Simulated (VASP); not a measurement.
Write the native input for VASP 6.6.1 that does the following.

```yaml
Task: single point
Functional: LDA
Potentials_or_basis: VASP PAW LDA potentials, release 64 (W_sv, F)
Cutoff: 520 eV
k_mesh: 3 × 3 × 3
Occupations: gaussian, width 0.05 eV
Spin: no spin polarisation
Dipole_correction: no
Further_INCAR_settings: LREAL = Auto; ALGO = Normal; EDIFF = 1e-06; NBANDS = 130
```

The structure of W16F (a cell with a defect) lies in POSCAR:

```
W16F
1.0
    6.3200000000      0.0000000000      0.0000000000
    0.0000000000      6.3200000000      0.0000000000
    0.0000000000      0.0000000000      6.3200000000
W F
16 1
Direct
   -0.0297274742      0.0002723737      0.0199810440
    0.5292437929      0.0002757447      0.0200075492
   -0.0014858917      0.5002672193      0.0013193955
   -0.0013245895      0.0002458622      0.4961550231
    0.2497488668      0.2513316775      0.2524814604
    0.5009794538      0.5002678541      0.0013061467
    0.5008124256      0.0002431267      0.4961602837
    0.7497505669      0.2551889597      0.2535506966
   -0.0051930279      0.5002471997      0.4950813106
    0.2497518171      0.7491875651      0.2524704001
    0.2497334284      0.2797180298      0.7286400626
    0.5046753230      0.5002454109      0.4950785522
    0.7497520723      0.7453262655      0.2535492613
    0.7497370400      0.2514883132      0.7473084572
    0.2497316695      0.7207506925      0.7286164957
    0.7497367355      0.7490164740      0.7473217755
    0.2497729515      0.0002195215     -0.1256786344
```

One way to write it, as run:

INCAR

```
PREC     = Accurate       # precision mode
ENCUT    = 520            # plane-wave cutoff, eV
EDIFF    = 1E-6           # SCF threshold, eV
ISMEAR   = 0              # smearing method
SIGMA    = 0.05           # smearing width, eV
LREAL    = Auto         
LASPH    = True           # aspherical terms in the spheres
NELM     = 60             # most SCF steps
ALGO     = Normal         # electronic algorithm
ISIF     = 2              # what is computed and relaxed
LWAVE    = False          # write WAVECAR
LCHARG   = True           # write CHGCAR
LELF     = True           # ELF
LVHAR    = True         
NBANDS   = 130            # bands
```

KPOINTS

```
Automatic mesh
0
Gamma
  3 3 3
```

Potentials or basis: VASP PAW LDA potentials, release 64 (W_sv, F).

The run is started by

```console
$ cat potpaw_LDA.64/W_sv/POTCAR potpaw_LDA.64/F/POTCAR > POTCAR
$ mpirun -np 1 vasp_std > vasp.out
```

Results of the run:

The pressure is 7.8 GPa and the largest force is 0.124 eV/Å. The band gap on the k mesh is zero (an odd number of electrons rules out a gap without spin polarisation).

Caveat: spin-orbit coupling is left out, which moves the levels of the heavy elements.

Wall time 21 min on 1 thread of AMD EPYC 7R13 Processor (Zen 3), with other jobs on the host, peak memory 0.41 GiB.
